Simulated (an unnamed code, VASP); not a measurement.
**TiO2 in VASP and in the unnamed code**

```xyz
6
Lattice="4.5037 0.0000 0.0000 0.0000 4.5037 0.0000 0.0000 0.0000 2.8938" Properties=species:S:1:pos:R:3 pbc="T T T"
Ti    0.0000    0.0000    0.0000
Ti    2.2519    2.2519    1.4469
O     1.3629    1.3629    0.0000
O     0.8889    3.6148    1.4469
O     3.1408    3.1408    0.0000
O     3.6148    0.8889    1.4469
```

Alike in both runs: functional r2SCAN; k mesh 6 × 6 × 10; occupations fermi-dirac, width 0.02 eV; no spin polarisation.

The unnamed code relaxed the structure, and its values are those at the end. VASP's run is a single point on that final structure, the one shown.

|  | VASP | unnamed code |
| --- | --- | --- |
| version | VASP 6.6.1 | unnamed code |
| potentials or method | VASP PAW PBE potentials, release 64 (Ti_sv, O) | PAW plane waves |
| plane-wave cutoff (eV) | 520 | 500 |
| valence electrons in the cell | 48 | 48 |

|  | VASP | unnamed code | unnamed code less VASP |
| --- | --- | --- | --- |
| gap on the k mesh at the Fermi level (eV) | 2.31 | 2.32 | +0.001 |
| pressure (GPa) | 18.4 | 17.0 | -1.37 |
| rms of the force components (eV/Å) | 0.014 | 0.001 | -0.0130 |

VASP's potentials were made for PBE, not for r2SCAN. The unnamed code's warnings: stress scf threshold loose.

Run times:

- unnamed code: 50 s of wall time on 2 threads of an Intel Xeon 6975P-C (Granite Rapids), started by `dft run input.yaml --threads 2 --pin off --max-ram 5120MiB --backend cpu --events-out ev --progress --plain --runs-dir out`.

Each time is that of a single run on a shared host, so it is rough. The unnamed code's time covers its whole relaxation, of 4 steps. The unnamed code was a development build. These times show the scale of the cost.
